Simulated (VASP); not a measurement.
## Ni: relaxation of cell and atoms with BLYP

Ni:

```
Ni
1.0
     0.00000    1.76194    1.76194
     1.76194    0.00000    1.76194
     1.76194    1.76194    0.00000
Ni
1
Direct
  0.00000 0.00000 0.00000
```

```json
{
 "Program": "VASP 6.6.1",
 "Task": "relaxation of cell and atoms",
 "Functional": "BLYP",
 "Potentials or basis": "VASP PAW PBE potentials, release 64 (Ni)",
 "Cutoff": "600 eV",
 "k mesh": "15 × 15 × 15",
 "Occupations": "fermi-dirac, width 0.1 eV",
 "Spin": "no spin polarisation",
 "Dipole correction": "no",
 "Further INCAR settings": "ALGO = Normal; EDIFF = 1e-06; IBRION = 2; EDIFFG = -0.01; NSW = 80; ISIF = 3"
}
```

```
Relaxed volume                        : 11.42 Å³/atom
Relaxed cell                          : a = 2.527 Å, b = 2.527 Å, c = 2.527 Å, α = 60.00°, β = 60.00°, γ = 60.00°
Space group after relaxing (to 0.1 Å) : Fm-3m (No. 225)
Energy gained by relaxing             : 11.2 meV/atom
Ionic steps                           : 3
Pressure after relaxing               : 0.0 GPa
Band gap on the k mesh                : zero (bands 5 and 6 overlap by 0.91 eV)
```

Step by step:
```csv
step,energy change (eV),largest force (eV/Å),pressure (GPa),volume (Å³)
1,0.0000,0.0000,7.95,10.94
2,-0.0041,0.0000,-5.42,11.82
3,-0.0112,0.0000,-0.05,11.42
```

Final structure:
```yaml
crystal:
  lattice:
    - [0.00000, 1.78711, 1.78711]
    - [1.78711, 0.00000, 1.78711]
    - [1.78711, 1.78711, 0.00000]
  atoms:
    - { symbol: Ni, position: [0.00000, 0.00000, 0.00000] }
```

Levels at points of the mesh, in eV from the Fermi level:
| k point | band 3 | band 4 | band 5 | band 6 | band 7 | band 8 |
| --- | --- | --- | --- | --- | --- | --- |
| (0.00, 0.00, 0.00) | -1.76 | -1.76 | -0.76 | -0.76 | 23.77 | 27.02 |

Run time: 62 s on 1 thread of Intel(R) Xeon(R) Platinum 8259CL CPU @ 2.50GHz (Skylake/Cascade Lake), on a shared host, peak memory 0.14 GiB.

Caveat: the PAW data sets were made with another functional, which shifts forces and pressure a little; the run has no spin polarisation. Zero-point motion and thermal expansion aren't in these numbers.
